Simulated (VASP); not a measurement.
## KCl: single point with PBEsol

Crystal: KCl.

```
K Cl
1.0
     3.10567    3.10567    0.00000
    -3.10567    3.10567    0.00000
     0.00000    3.10567    3.12894
K Cl
1 1
Direct
  0.00000 0.00000 0.00000
  0.50000 0.50000 0.00000
```

This cell differs from its parent crystal: in-plane strain -0.005, then relaxed in part.

* Program: VASP 6.6.1
* Task: single point
* Functional: PBEsol
* Potentials or basis: VASP PAW PBE potentials, release 64 (K_sv, Cl)
* Cutoff: 500 eV
* k mesh: 6 × 6 × 6
* Occupations: gaussian, width 0.01 eV
* Spin: no spin polarisation

The pressure is 0.2 GPa and the band gap on the k mesh is 5.12 eV.

Stress tensor (GPa, compression positive):
```
0.29 0.00 0.00
0.00 0.29 0.00
0.00 0.00 0.00
```

Levels at points of the mesh, in eV from the valence-band top:
| k point | band 5 | band 6 | band 7 | band 8 | band 9 | band 10 | band 11 | band 12 |
| --- | --- | --- | --- | --- | --- | --- | --- | --- |
| (0.00, 0.00, 0.00) | -10.50 | -0.01 | 0.00 | 0.00 | 5.12 | 8.27 | 8.32 | 8.32 |
| (0.50, 0.00, 0.00) | -10.24 | -1.15 | -0.36 | -0.36 | 7.51 | 8.61 | 10.57 | 10.58 |
| (0.50, 0.50, 0.00) | -10.56 | -0.69 | -0.24 | -0.24 | 6.36 | 8.37 | 10.10 | 10.25 |
| (0.00, 0.00, 0.50) | -10.56 | -0.71 | -0.23 | -0.23 | 6.37 | 8.36 | 10.05 | 10.23 |

Wall time 30 s on 1 thread of AMD EPYC 7R13, on a shared host, peak memory 0.18 GiB.

Caveat: the cell differs from its parent crystal (in-plane strain -0.005, then relaxed in part); the PAW data sets were made with another functional, which shifts forces and pressure a little.
